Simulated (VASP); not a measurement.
# Ti11VO24 (a cell with a defect) in VASP: notebook

The runs below take Ti11VO24 (a cell with a defect) through single point, relaxation of the atoms, with PBE.

Everything below comes from runs of VASP 6.6.1. Logs are shortened: lines on timing, memory, paths and dates and some standing lists are left out, and cuts for length are marked.

## (1) The cell of the first run

The cell holds a defect, 36 atoms: a = 6.497 Å, b = 6.497 Å, c = 8.877 Å, α = 90.00°, β = 90.00°, γ = 90.00°.

## (2) Single point, PBE

The input, INCAR:

```
ALGO     = Normal         # electronic algorithm
EDIFF    = 1E-6           # SCF threshold, eV
ENCUT    = 520            # plane-wave cutoff, eV
GGA      = PE             # functional
ISIF     = 2              # what is computed and relaxed
ISMEAR   = -1             # smearing method
LASPH    = True           # aspherical terms in the spheres
LCHARG   = False          # write CHGCAR
LREAL    = Auto         
LUSENCCL = False        
LWAVE    = False          # write WAVECAR
NBANDS   = 168            # bands
NELECT   = 288.0        
NELM     = 100            # most SCF steps
PREC     = Accurate       # precision mode
SIGMA    = 0.01           # smearing width, eV
```

The input, KPOINTS:

```
k-points
0
Gamma
  4 4 3
```

The input, POSCAR:

```
Ti11VO24
1.0
    4.5940000000      4.5940000000      0.0000000000
   -4.5940000000      4.5940000000      0.0000000000
    0.0000000000      0.0000000000      8.8770000000
V Ti O
1 11 24
Direct
    0.0000000000      0.0000000000      0.0000000000
    0.0000000000      0.0000000000      0.3344387711
    0.0000000000      0.0000000000      0.6655612289
    0.5000000000      0.5000000000      0.0000000000
    0.5000000000      0.5000000000      0.3329590853
    0.5000000000      0.5000000000      0.6670409147
    0.5000000000      0.0000000000      0.1671710467
    0.5000000000      0.0000000000      0.5000000000
    0.5000000000      0.0000000000      0.8328289533
    0.0000000000      0.5000000000      0.1655203866
    0.0000000000      0.5000000000      0.5000000000
    0.0000000000      0.5000000000      0.8344796134
    0.2989199313      0.0000000000      0.0000000000
    0.3025419588      0.0000000000      0.3321516797
    0.3025419588      0.0000000000      0.6678483203
    0.8048004722      0.5000000000      0.0000000000
    0.8058979018      0.5000000000      0.3321140951
    0.8058979018      0.5000000000      0.6678859049
    0.5000000000      0.3036585012      0.1666002843
    0.5000000000      0.3035174141      0.5000000000
    0.5000000000      0.3036585012      0.8333997157
    0.0000000000      0.8090217690      0.1566796498
    0.0000000000      0.8062124435      0.5000000000
    0.0000000000      0.8090217690      0.8433203502
    0.7010800687      0.0000000000      0.0000000000
    0.6974580412      0.0000000000      0.3321516797
    0.6974580412      0.0000000000      0.6678483203
    0.1951995278      0.5000000000      0.0000000000
    0.1941020982      0.5000000000      0.3321140951
    0.1941020982      0.5000000000      0.6678859049
    0.5000000000      0.6963414988      0.1666002843
    0.5000000000      0.6964825859      0.5000000000
    0.5000000000      0.6963414988      0.8333997157
    0.0000000000      0.1909782310      0.1566796498
    0.0000000000      0.1937875565      0.5000000000
    0.0000000000      0.1909782310      0.8433203502
```

Potentials or basis: VASP PAW PBE potentials, release 64 (V_sv, Ti_sv, O).

On the command line:

```console
cat potpaw_PBE.64/V_sv/POTCAR potpaw_PBE.64/Ti_sv/POTCAR potpaw_PBE.64/O/POTCAR > POTCAR
mpirun -np 1 vasp_std > vasp.out
```

OUTCAR:

```text
EDIFF = 1E-6
   ENCUT = 520
   GGA = PE
   ISIF = 2
   ISMEAR = -1
   LASPH = True
   LREAL = Auto
   NELECT = 288.0
   NELM = 100
   PREC = Accurate

 ion  position               nearest neighbor table
   1  0.000  0.000  0.000-  22 1.86  24 1.86  34 1.86  36 1.86  13 1.94  25 1.94
   2  0.000  0.000  0.334-  23 1.94  35 1.94  26 1.97  14 1.97  34 2.01  22 2.01
   3  0.000  0.000  0.666-  23 1.94  35 1.94  27 1.97  15 1.97  24 2.01  36 2.01
   4  0.500  0.500  0.000-  19 1.95  21 1.95  31 1.95  33 1.95  16 1.98  28 1.98
   5  0.500  0.500  0.333-  19 1.95  31 1.95  20 1.96  32 1.96  17 1.99  29 1.99
   6  0.500  0.500  0.667-  21 1.95  33 1.95  32 1.96  20 1.96  18 1.99  30 1.99
   7  0.500  0.000  0.167-  14 1.95  26 1.95  19 1.97  31 1.97  13 1.98  25 1.98
   8  0.500  0.000  0.500-  14 1.97  15 1.97  26 1.97  27 1.97  20 1.97  32 1.97
   9  0.500  0.000  0.833-  15 1.95  27 1.95  21 1.97  33 1.97  13 1.98  25 1.98
  10  0.000  0.500  0.166-  16 1.94  28 1.94  17 1.94  29 1.94  22 2.01  34 2.01
  11  0.000  0.500  0.500-  17 1.95  18 1.95  29 1.95  30 1.95  23 1.99  35 1.99
  12  0.000  0.500  0.834-  16 1.94  28 1.94  18 1.94  30 1.94  24 2.01  36 2.01
  13  0.299  0.000  0.000-   1 1.94   7 1.98   9 1.98
  14  0.303  0.000  0.332-   7 1.95   2 1.97   8 1.97
  15  0.303  0.000  0.668-   9 1.95   3 1.97   8 1.97
  16  0.805  0.500  0.000-  10 1.94  12 1.94   4 1.98
  17  0.806  0.500  0.332-  10 1.94  11 1.95   5 1.99
[... 17 lines left out ...]
  35  0.000  0.194  0.500-   2 1.94   3 1.94  11 1.99
  36  0.000  0.191  0.843-   1 1.86   3 2.01  12 2.01

  LATTYP: Found a simple tetragonal cell.
 ALAT       =     6.4968971055
 C/A-ratio  =     1.3663445574

  Lattice vectors:

 A1 = (   4.5940000000,   4.5940000000,   0.0000000000)
 A2 = (  -4.5940000000,   4.5940000000,   0.0000000000)
 A3 = (   0.0000000000,   0.0000000000,   8.8770000000)

Analysis of symmetry for initial positions (statically):
=====================================================================
 Subroutine PRICEL returns:
 Original cell was already a primitive cell.

 Routine SETGRP: Setting up the symmetry group for a
 simple tetragonal supercell.

 Subroutine GETGRP returns: Found  8 space group operations
 (whereof  8 operations were pure point group operations)
 out of a pool of 16 trial point group operations.

The static configuration has the point symmetry D_2h.

[... 174 lines left out ...]
   LREAL  =      T    real-space projection
   EDIFFG = 0.1E-04   stopping-criterion for IOM
   NSW    =      0    number of steps for IOM
   IBRION =     -1    ionic relax: 0-MD 1-quasi-New 2-CG
   NFREE  =      0    steps in history (QN), initial steepest desc. (CG)
   ISIF   =      2    stress and relaxation
   ISYM   =      2    0-nonsym 1-usesym 2-fastsym
   POTIM  = 0.5000    time-step for ionic-motion
   TEBEG  =    0.0;   TEEND  =   0.0 temperature during run
   PSTRESS=    0.0 pullay stress
   NELECT =     288.0000    total number of electrons
   NUPDOWN=      -1.0000    fix difference up-down
   EMIN   =  10.00;   EMAX   =-10.00  energy-range for DOS
   EFERMI =   0.00;   METHOD = LEGACY
   ISMEAR =    -1;   SIGMA  =   0.01  broadening in eV -4-tet -1-fermi 0-gaus
   EFERMI_NEDOS =   21; number of points for ismear=-14 and -15
   IALGO  =     38    algorithm
   IMIX   =      4    mixing-type and parameters
     AMIX     =   0.40;   BMIX     =  1.00
     AMIX_MAG =   1.60;   BMIX_MAG =  1.00
  volume/ion in A,a.u.               =      10.41        70.24
  Fermi-wavevector in a.u.,A,eV,Ry     =   1.499614  2.833860 30.597370  2.248843
  Thomas-Fermi vector in A             =   2.611221
   LORBIT       =      0    0 simple, 1 ext, 2 COOP (PROOUT), +10 PAW based schemes
   GGA     = PE    functional components
   LHFCALC =     F    Hartree Fock is set to
   AEXX    =    0.0000 exact exchange contribution
   IVDW    =     0    specifies the selected vdW correction
   LEPSILON=     F    determine dielectric tensor
   LRPA    =     F    only Hartree local field effects (RPA)
 non-spin polarized calculation
  energy-cutoff  :      520.00
  volume of cell :      374.70
 maximum number of plane-waves:     10116
   NGX = 25   NGY = 25   NGZ = 33

 number of electron     287.9999966 magnetization

 Free energy of the ion-electron system (eV)
  ---------------------------------------------------
  ext. energy  EPLUGINS =         0.00000000
  ---------------------------------------------------
  free energy    TOTEN  =      -326.81630980 eV

  energy without entropy =     -326.81630980  energy(sigma->0) =     -326.81630980

 E-fermi :   5.0674     XC(G=0): -11.3846

 val. band max:        4.7816068756   @ k =   0.0000   0.0000   0.0000
 cond. band min:       5.8428223404   @ k =   0.0000   0.0000   0.0000
 fundamental gap:      1.0612154649
 Fermi energy:         5.0674393435

 k-point     1 :       0.0000    0.0000    0.0000
  band No.  band energies     occupation
      1     -60.7062      2.00000
      2     -52.3223      2.00000
      3     -52.3004      2.00000
      4     -52.1630      2.00000
      5     -52.1571      2.00000
      6     -52.1182      2.00000
[... 2851 lines left out ...]
    155       7.4372      0.00000
    156       7.4697      0.00000
 [bands above 156 left out]

------------------------ aborting loop because EDIFF is reached ----------------------------------------

  FORCE on cell =-STRESS in cart. coord.  units (eV):
  Direction    XX          YY          ZZ          XY          YZ          ZX
  --------------------------------------------------------------------------------------
  -------------------------------------------------------------------------------------
  Total       -1.1634963     -1.1634963     -4.0161625     -1.5470144      0.0000000      0.0000000
  in kB       -4.9750494     -4.9750494    -17.1729010     -6.6149526      0.0000000      0.0000000
  external PRESSURE =      -9.0409999 kB  Pullay stress =       0.0000000 kB

 VOLUME and BASIS-vectors are now :
 -----------------------------------------------------------------------------
  energy-cutoff  :      520.00
  volume of cell :      374.70
      direct lattice vectors                 reciprocal lattice vectors
     4.594000000  4.594000000  0.000000000     0.108837614  0.108837614 -0.000000000
    -4.594000000  4.594000000  0.000000000    -0.108837614  0.108837614  0.000000000
     0.000000000  0.000000000  8.877000000     0.000000000 -0.000000000  0.112650670

 POSITION                                       TOTAL-FORCE (eV/Angst)
 -----------------------------------------------------------------------------------
      0.00000      0.00000      0.00000         0.000000     -0.000000     -0.000000
      0.00000      0.00000      2.96881         0.000000     -0.000000     -0.038005
      0.00000      0.00000      5.90819         0.000000     -0.000000      0.038005
      0.00000      4.59400      0.00000         0.000000     -0.000000     -0.000000
      0.00000      4.59400      2.95568         0.000000     -0.000000     -0.005489
      0.00000      4.59400      5.92132         0.000000     -0.000000      0.005489
[... 28 lines left out ...]
     -0.89026      0.89026      4.43850        -0.029041      0.029041     -0.000000
     -0.87735      0.87735      7.48615        -0.026634      0.026634     -0.014432
 -----------------------------------------------------------------------------------
    total drift:                               -0.000000      0.000000      0.000000

  FREE ENERGIE OF THE ION-ELECTRON SYSTEM (eV)
  ---------------------------------------------------
  free  energy   TOTEN  =      -326.8163098034 eV

  energy  without entropy=     -326.8163098034  energy(sigma->0) =     -326.81630980
```

OSZICAR:

```text
N       E                     dE             d eps       ncg     rms          rms(c)
DAV:   1     0.494922660257E+04    0.49492E+04   -0.14042E+05  6048   0.205E+03
DAV:   2     0.751937849087E+03   -0.41973E+04   -0.40352E+04  6048   0.654E+02
[... 13 lines left out ...]
DAV:  16    -0.326817219725E+03   -0.66216E-03   -0.49532E-03  8392   0.306E-01    0.377E-01
DAV:  17    -0.326816436476E+03    0.78325E-03   -0.22552E-03  8216   0.161E-01    0.128E-01
DAV:  18    -0.326816364134E+03    0.72342E-04   -0.41973E-04  8672   0.681E-02    0.717E-02
DAV:  19    -0.326816310637E+03    0.53498E-04   -0.26972E-04  8368   0.615E-02    0.148E-02
DAV:  20    -0.326816313225E+03   -0.25883E-05   -0.45762E-05  7936   0.231E-02    0.147E-02
DAV:  21    -0.326816310468E+03    0.27566E-05   -0.12774E-05  7408   0.120E-02    0.963E-03
DAV:  22    -0.326816309803E+03    0.66500E-06   -0.35474E-06  5784   0.644E-03
   1 F= -.32681631E+03 E0= -.32681631E+03  d E =-.480865E-14
```

stdout:

```text
Offloading initialized ...    1 GPUs detected
 POSCAR found type information on POSCAR V TiO
 POSCAR found :  3 types and      36 ions
 scaLAPACK will be used selectively (only on CPU)
 LDA part: xc-table for (Slater+PW92), standard interpolation
 POSCAR, INCAR and KPOINTS ok, starting setup
 FFT: planning ... GRIDC
 FFT: planning ... GRID_SOFT
 FFT: planning ... GRID
 WAVECAR not read
 entering main loop
 the old and the new charge density differ
 old charge density:   289.00000 new  287.99999
    0.822E+01
```

Run time: 4.1 min. Hardware: 1 × NVIDIA H100 80GB with 1 thread of AMD EPYC 7R13 (Zen 3), shared host; peak memory 1.9 GiB.

What came out:

| Property | Result |
| --- | --- |
| Free energy | -326.8163 eV |
| Largest force | 0.041 eV/Å |

Forces on the atoms (eV/Å):
```
V    0.000  0.000  0.000
Ti   0.000  0.000 -0.038
Ti   0.000  0.000  0.038
Ti   0.000  0.000  0.000
Ti   0.000  0.000 -0.005
Ti   0.000  0.000  0.005
Ti   0.000  0.000 -0.026
Ti   0.000  0.000  0.000
Ti   0.000  0.000  0.026
Ti   0.000  0.000  0.025
Ti   0.000  0.000  0.000
Ti   0.000  0.000 -0.025
O    0.006  0.006  0.000
O   -0.015 -0.015  0.009
O   -0.015 -0.015 -0.009
O   -0.019 -0.019  0.000
O   -0.021 -0.021 -0.002
O   -0.021 -0.021  0.002
O    0.016 -0.016 -0.002
O    0.015 -0.015  0.000
O    0.016 -0.016  0.002
O    0.027 -0.027  0.014
O    0.029 -0.029  0.000
O    0.027 -0.027 -0.014
O   -0.006 -0.006  0.000
O    0.015  0.015  0.009
O    0.015  0.015 -0.009
O    0.019  0.019  0.000
O    0.021  0.021 -0.002
O    0.021  0.021  0.002
O   -0.016  0.016 -0.002
O   -0.015  0.015  0.000
O   -0.016  0.016  0.002
O   -0.027  0.027  0.014
O   -0.029  0.029  0.000
O   -0.027  0.027 -0.014
```

Levels at points of the mesh, in eV from the Fermi level:
```csv
k point,band 141,band 142,band 143,band 144,band 145,band 146,band 147,band 148
"(0.00, 0.00, 0.00)",-0.98,-0.73,-0.72,-0.29,0.78,1.09,1.21,1.43
"(0.50, 0.00, 0.00)",-0.97,-0.94,-0.68,-0.67,0.79,0.99,1.32,1.72
"(0.00, 0.50, 0.00)",-0.94,-0.92,-0.76,-0.62,0.90,1.12,1.22,1.53
"(0.50, 0.50, 0.00)",-1.14,-1.02,-0.98,-0.94,1.08,1.10,1.14,1.83
```

Caveat: the cell carries a net charge on a neutralising background, which shifts energy and pressure; the cell is charged against a uniform background, so pressure and absolute levels hang on convention.

(Part 1 of 2 ends here.)
